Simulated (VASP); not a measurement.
# W3Br (P2_1/m) in VASP: relaxation of cell and atoms with PBE

Aim: the relaxation of cell and atoms of W3Br with PBE.

All numbers are computed with VASP 6.6.1; they aren't measurements. Logs are shortened: lines on timing, memory, paths and dates and some standing lists are left out, and cuts for length are marked.

## 1. The cell of the first run

Symmetry: P2_1/m, No. 11, monoclinic system. The conventional cell has a = 3.284 Å, b = 3.154 Å, c = 15.974 Å, α = 90.00°, β = 93.91°, γ = 90.00°. Within 3.4 Å of W (site symmetry m) lie 2 Br at 2.58 Å and 9 W at 2.71 to 3.28 Å. Within 3.6 Å of W (site symmetry m) lie 13 W at 2.71 to 3.28 Å. Within 3.6 Å of W (site symmetry m) lie 14 W at 2.73 to 3.28 Å. Within 3.4 Å of Br (site symmetry m) lie 2 W at 2.58 Å and 4 Br at 3.15 to 3.28 Å.

## 2. Relaxation of cell and atoms, PBE

The input, INCAR:

```
SYSTEM = W3Br
PREC = Accurate
ENCUT = 500
EDIFF = 1E-7
ISMEAR = 0
SIGMA = 0.1
LREAL = .FALSE.
LASPH = .TRUE.
NELM = 120
ALGO = Normal
ISIF = 3
LWAVE = .FALSE.
LCHARG = .FALSE.
GGA = PE
IBRION = 2
NSW = 100
EDIFFG = -0.01
GGA_COMPAT = .FALSE.
NELMIN = 4
```

The input, KPOINTS:

```
regular mesh
0
G
  10 10 2
  0 0 0
```

The input, POSCAR:

```
W3Br
1.0
    3.2839965885      0.0000000000      0.0000000000
    0.0000000000      3.1538162957      0.0000000000
   -1.0879155704      0.0000000000     15.9369489970
W Br
6 2
Direct
    0.8299721263      0.2500000000      0.2418010285
    0.2993304684      0.7500000000      0.1492775943
    0.1700278737      0.7500000000      0.7581989715
    0.2342798411      0.7500000000      0.9525660036
    0.7657201589      0.2500000000      0.0474339964
    0.7006695316      0.2500000000      0.8507224057
    0.8721159998      0.7500000000      0.3697479776
    0.1278840002      0.2500000000      0.6302520224
```

Potentials or basis: VASP PAW PBE potentials, release 64 (W_sv, Br).

Launch:

```
$ cat potpaw_PBE.64/W_sv/POTCAR potpaw_PBE.64/Br/POTCAR > POTCAR
$ mpirun -np 1 vasp_std > vasp.out
```

OUTCAR:

```text
SYSTEM = W3Br
   PREC = Accurate
   ENCUT = 500
   EDIFF = 1E-7
   ISMEAR = 0
   LREAL = .FALSE.
   LASPH = .TRUE.
   NELM = 120
   ISIF = 3
   GGA = PE
   IBRION = 2
   NSW = 100
   EDIFFG = -0.01
   NELMIN = 4

 ion  position               nearest neighbor table
   1  0.830  0.250  0.242-   7 2.58   7 2.58   2 2.71   2 2.71   2 2.71   2 2.71   5 3.10
   2  0.299  0.750  0.149-   1 2.71   1 2.71   1 2.71   1 2.71   5 2.80   5 2.80   5 2.80   5 2.80
                             4 3.13
   3  0.170  0.750  0.758-   8 2.58   8 2.58   6 2.71   6 2.71   6 2.71   6 2.71   4 3.10
   4  0.234  0.750  0.953-   5 2.73   5 2.73   5 2.73   5 2.73   6 2.80   6 2.80   6 2.80   6 2.80
                             3 3.10   2 3.13
   5  0.766  0.250  0.047-   4 2.73   4 2.73   4 2.73   4 2.73   2 2.80   2 2.80   2 2.80   2 2.80
                             1 3.10   6 3.13
   6  0.701  0.250  0.851-   3 2.71   3 2.71   3 2.71   3 2.71   4 2.80   4 2.80   4 2.80   4 2.80
                             5 3.13
   7  0.872  0.750  0.370-   1 2.58   1 2.58
   8  0.128  0.250  0.630-   3 2.58   3 2.58

  LATTYP: Found a simple monoclinic cell.
 ALAT       =     3.2839965885
 B/A-ratio  =     0.9603591876
 C/A-ratio  =     4.8642067661
 COS(beta)  =    -0.0681052306

  Lattice vectors:

 A1 = (   3.2839965885,   0.0000000000,   0.0000000000)
 A2 = (   0.0000000000,   3.1538162957,   0.0000000000)
 A3 = (  -1.0879155704,   0.0000000000,  15.9369489970)

Analysis of symmetry for initial positions (statically):
=====================================================================
 Subroutine PRICEL returns:
 Original cell was already a primitive cell.

 Routine SETGRP: Setting up the symmetry group for a
 simple monoclinic supercell.

 Subroutine GETGRP returns: Found  4 space group operations
 (whereof  2 operations were pure point group operations)
 out of a pool of  4 trial point group operations.

The static configuration has the point symmetry S_2 .
 The point group associated with its full space group is C_2h.

Analysis of symmetry for dynamics (positions and initial velocities):
=====================================================================
 Subroutine PRICEL returns:
 Original cell was already a primitive cell.

 Routine SETGRP: Setting up the symmetry group for a
 simple monoclinic supercell.

 Subroutine GETGRP returns: Found  4 space group operations
 (whereof  2 operations were pure point group operations)
 out of a pool of  4 trial point group operations.

The dynamic configuration has the point symmetry S_2 .
 The point group associated with its full space group is C_2h.

 Subroutine INISYM returns: Found  4 space group operations
 (whereof  2 operations are pure point group operations),
 and found     1 'primitive' translations

----------------------------------------------------------------------------------------

                                     Primitive cell

  volume of cell :     165.0609

  direct lattice vectors                    reciprocal lattice vectors
     3.283996588  0.000000000  0.000000000     0.304507015  0.000000000  0.020786784
     0.000000000  3.153816296  0.000000000     0.000000000  0.317076173  0.000000000
    -1.087915570  0.000000000 15.936948997     0.000000000  0.000000000  0.062747267

  length of vectors
     3.283996588  3.153816296 15.974038426     0.305215683  0.317076173  0.062747267

  position of ions in fractional coordinates (direct lattice)
     0.829972126  0.250000000  0.241801028
     0.299330468  0.750000000  0.149277594
     0.170027874  0.750000000  0.758198972
     0.234279841  0.750000000  0.952566004
     0.765720159  0.250000000  0.047433996
     0.700669532  0.250000000  0.850722406
     0.872116000  0.750000000  0.369747978
     0.127884000  0.250000000  0.630252022

  ion indices of the primitive-cell ions
   primitive index   ion index
                 1           1
                 2           2
                 3           3
                 4           4
                 5           5
                 6           6
                 7           7
                 8           8

----------------------------------------------------------------------------------------

 KPOINTS: regular mesh

Automatic generation of k-mesh.
 Grid dimensions read from file:
 generate k-points for:   10   10    2

 Generating k-lattice:

  Cartesian coordinates                     Fractional coordinates (reciprocal lattice)
     0.030450702  0.000000000  0.002078678     0.100000000  0.000000000  0.000000000
     0.000000000  0.031707617  0.000000000     0.000000000  0.100000000  0.000000000
     0.000000000  0.000000000  0.031373634     0.000000000  0.000000000  0.500000000

  Length of vectors
     0.030521568  0.031707617  0.031373634

  Shift w.r.t. Gamma in fractional coordinates (k-lattice)
     0.000000000  0.000000000  0.000000000

 Subroutine IBZKPT returns following result:
 ===========================================

 Found     72 irreducible k-points:

 Following reciprocal coordinates:
            Coordinates               Weight
  0.000000  0.000000  0.000000      1.000000
  0.100000  0.000000  0.000000      2.000000
  0.200000  0.000000  0.000000      2.000000
  0.300000  0.000000 -0.000000      2.000000
  0.400000  0.000000 -0.000000      2.000000
  0.500000  0.000000  0.000000      1.000000
[... 16 lines left out ...]
  0.400000  0.300000 -0.000000      4.000000
  0.500000  0.300000  0.000000      2.000000
 [... further k-points ...]
   k-points           NKPTS =     72   k-points in BZ     NKDIM =     72   number of bands    NBANDS=     58
   number of dos      NEDOS =    301   number of ions     NIONS =      8
   total plane-waves  NPLWV =  69120
   dimension x,y,z NGX =    24 NGY =   24 NGZ =  120
   dimension x,y,z NGXF=    48 NGYF=   48 NGZF=  240
   ions per type =               6   2
   NGX,Y,Z   is equivalent  to a cutoff of  12.15, 12.65, 12.49 a.u.
   NGXF,Y,Z  is equivalent  to a cutoff of  24.30, 25.30, 24.98 a.u.
 SYSTEM =  W3Br
   PREC   = accura    normal or accurate (medium, high low for compatibility)
   ISTART =      0    job   : 0-new  1-cont  2-samecut
   ICHARG =      2    charge: 1-file 2-atom 10-const
   ISPIN  =      1    spin polarized calculation?
   LNONCOLLINEAR =      F non collinear calculations
   LSORBIT =      F    spin-orbit coupling
   LASPH  =      T    aspherical Exc in radial PAW
   ENCUT  =  500.0 eV  36.75 Ry    6.06 a.u.   5.99  5.75 29.12*2*pi/ulx,y,z
   NELM   =    120;   NELMIN=  4; NELMDL= -5     # of ELM steps
   EDIFF  = 0.1E-06   stopping-criterion for ELM
   LREAL  =      F    real-space projection
   EDIFFG = -.1E-01   stopping-criterion for IOM
   NSW    =    100    number of steps for IOM
   IBRION =      2    ionic relax: 0-MD 1-quasi-New 2-CG
   NFREE  =      1    steps in history (QN), initial steepest desc. (CG)
   ISIF   =      3    stress and relaxation
   ISYM   =      2    0-nonsym 1-usesym 2-fastsym
   POTIM  = 0.5000    time-step for ionic-motion
   TEBEG  =    0.0;   TEEND  =   0.0 temperature during run
   PSTRESS=    0.0 pullay stress
   NELECT =      98.0000    total number of electrons
   NUPDOWN=      -1.0000    fix difference up-down
   EMIN   =  10.00;   EMAX   =-10.00  energy-range for DOS
   EFERMI =   0.00;   METHOD = LEGACY
   ISMEAR =     0;   SIGMA  =   0.10  broadening in eV -4-tet -1-fermi 0-gaus
   EFERMI_NEDOS =   21; number of points for ismear=-14 and -15
   IALGO  =     38    algorithm
   IMIX   =      4    mixing-type and parameters
     AMIX     =   0.40;   BMIX     =  1.00
     AMIX_MAG =   1.60;   BMIX_MAG =  1.00
  volume/ion in A,a.u.               =      20.63       139.24
  Fermi-wavevector in a.u.,A,eV,Ry     =   1.375948  2.600165 25.759007  1.893234
  Thomas-Fermi vector in A             =   2.501238
   LORBIT       =      0    0 simple, 1 ext, 2 COOP (PROOUT), +10 PAW based schemes
   GGA     = PE    functional components
   LHFCALC =     F    Hartree Fock is set to
   AEXX    =    0.0000 exact exchange contribution
   IVDW    =     0    specifies the selected vdW correction
   LEPSILON=     F    determine dielectric tensor
   LRPA    =     F    only Hartree local field effects (RPA)
 conjugate gradient relaxation of ions
 non-spin polarized calculation
 Gauss-broadening in eV      SIGMA  =   0.10
  energy-cutoff  :      500.00
  volume of cell :      165.06
 maximum number of plane-waves:      4236
 NGX is ok and might be reduce to    24

--------------------------------------- Ionic step        1  -------------------------------------------

 number of electron      98.0000000 magnetization

 Free energy of the ion-electron system (eV)
  ---------------------------------------------------
  ext. energy  EPLUGINS =         0.00000000
  ---------------------------------------------------
  free energy    TOTEN  =       -80.28243371 eV

  energy without entropy =      -80.26059853  energy(sigma->0) =      -80.27151612

------------------------ aborting loop because EDIFF is reached ----------------------------------------

  FORCE on cell =-STRESS in cart. coord.  units (eV):
  Direction    XX          YY          ZZ          XY          YZ          ZX
  --------------------------------------------------------------------------------------
  -------------------------------------------------------------------------------------
  Total       -0.4944666      0.6122994      0.9103832      0.0000000      0.0000000      0.0108523
  in kB       -4.7995804      5.9433344      8.8367085      0.0000000      0.0000000      0.1053392
  external PRESSURE =       3.3268208 kB  Pullay stress =       0.0000000 kB
[... 237 lines left out ...]
  energy  without entropy=      -80.2651670877  energy(sigma->0) =      -80.27703630

--------------------------------------- Ionic step        7  -------------------------------------------

 number of electron      98.0000000 magnetization

 Free energy of the ion-electron system (eV)
  ---------------------------------------------------
  ext. energy  EPLUGINS =         0.00000000
  ---------------------------------------------------
  free energy    TOTEN  =       -80.28891789 eV

  energy without entropy =      -80.26525108  energy(sigma->0) =      -80.27708449

 E-fermi :   7.2641     XC(G=0): -11.1784

 val. band max:        7.2636656718   @ k =   0.3000   0.3000   0.5000
 cond. band min:       7.2817486960   @ k =   0.4000   0.0000  -0.0000
 fundamental gap:      0.0180830241
 Fermi energy:         7.2641306199

 k-point     1 :       0.0000    0.0000    0.0000
  band No.  band energies     occupation
      1     -66.9410      2.00000
      2     -66.9402      2.00000
      3     -66.8254      2.00000
      4     -66.7206      2.00000
      5     -66.6255      2.00000
      6     -66.6147      2.00000
[... 1453 lines left out ...]
     57      10.0699      0.00000
     58      10.0832      0.00000

 [... further k-points ...]

------------------------ aborting loop because EDIFF is reached ----------------------------------------

  FORCE on cell =-STRESS in cart. coord.  units (eV):
  Direction    XX          YY          ZZ          XY          YZ          ZX
  --------------------------------------------------------------------------------------
  -------------------------------------------------------------------------------------
  Total       -0.0039461     -0.0189199      0.0268578      0.0000000      0.0000000     -0.0002057
  in kB       -0.0383062     -0.1836620      0.2607179      0.0000000      0.0000000     -0.0019967
  external PRESSURE =       0.0129166 kB  Pullay stress =       0.0000000 kB
[... 23 lines left out ...]
  FREE ENERGIE OF THE ION-ELECTRON SYSTEM (eV)
  ---------------------------------------------------
  free  energy   TOTEN  =       -80.2889178936 eV

  energy  without entropy=      -80.2652510765  energy(sigma->0) =      -80.27708449

 reached required accuracy - stopping structural energy minimisation
```

Wall time 41 min (1 thread of Oxide Virtual Turin-like, shared host); peak memory 0.57 GiB.

Results:

- Free energy: -80.2889 eV
- Energy gained by relaxing: 0.8 meV/atom
- Ionic steps: 7
- Pressure after relaxing: 0.0 GPa
- Largest force after relaxing: 0.009 eV/Å
- Band gap on the k mesh: zero (bands 49 and 50 overlap by 1.64 eV)

Forces in eV/Å, atoms in the order of the input:
```
W    0.000  0.000  0.005
W    0.000  0.000  0.009
W    0.000  0.000 -0.005
W    0.000  0.000 -0.003
W    0.000  0.000  0.003
W    0.000  0.000 -0.009
Br  -0.001  0.000  0.000
Br   0.001  0.000  0.000
```

The path:
```
step  energy change (eV)  largest force (eV/Å)  pressure (GPa)  volume (Å³)
   1              0.0000                0.1509            0.33       165.06
   2             -0.0024                0.1023           -1.09       166.08
   3             -0.0041                0.0869           -0.54       165.68
   4             -0.0054                0.0898            0.41       164.65
   5             -0.0062                0.0708            0.04       165.04
   6             -0.0065                0.0179           -0.01       165.05
   7             -0.0065                0.0087            0.00       165.05
```

Final structure:
```cif
data_structure
_symmetry_space_group_name_H-M 'P 1'
_symmetry_Int_Tables_number 1
_cell_length_a 3.2664
_cell_length_b 3.1589
_cell_length_c 16.0326
_cell_angle_alpha 90.000
_cell_angle_beta 93.860
_cell_angle_gamma 90.000
_cell_volume 165.05
loop_
_atom_site_label
_atom_site_type_symbol
_atom_site_fract_x
_atom_site_fract_y
_atom_site_fract_z
_atom_site_occupancy
W1 W 0.83009 0.25000 0.24215 1
W2 W 0.29915 0.75000 0.14865 1
W3 W 0.16991 0.75000 0.75785 1
W4 W 0.23416 0.75000 0.95207 1
W5 W 0.76584 0.25000 0.04793 1
W6 W 0.70085 0.25000 0.85135 1
Br1 Br 0.87213 0.75000 0.36989 1
Br2 Br 0.12787 0.25000 0.63011 1
```

Levels at points of the mesh, in eV from the Fermi level:
| k point | band 47 | band 48 | band 49 | band 50 | band 51 | band 52 |
| --- | --- | --- | --- | --- | --- | --- |
| (0.00, 0.00, 0.00) | -0.61 | -0.42 | -0.40 | 0.10 | 0.20 | 0.52 |
| (0.50, 0.00, 0.00) | -0.41 | -0.40 | 0.11 | 0.13 | 0.51 | 0.57 |
| (0.00, 0.50, 0.00) | -0.43 | -0.43 | 0.37 | 0.37 | 1.09 | 1.09 |
| (0.50, 0.50, 0.00) | -0.53 | -0.53 | 1.21 | 1.21 | 1.98 | 1.98 |
| (0.00, 0.00, 0.50) | -0.61 | -0.42 | -0.40 | 0.11 | 0.20 | 0.53 |
| (0.50, 0.00, 0.50) | -0.41 | -0.40 | 0.10 | 0.12 | 0.50 | 0.56 |
| (0.00, 0.50, 0.50) | -0.43 | -0.43 | 0.38 | 0.38 | 1.08 | 1.08 |
| (0.50, 0.50, 0.50) | -0.52 | -0.52 | 1.20 | 1.20 | 1.98 | 1.98 |

Caveat: spin-orbit coupling is left out, which moves the levels of the heavy elements; this functional lacks dispersion, which binds layers or chains, so the pressure and a relaxed spacing across them are unreliable.
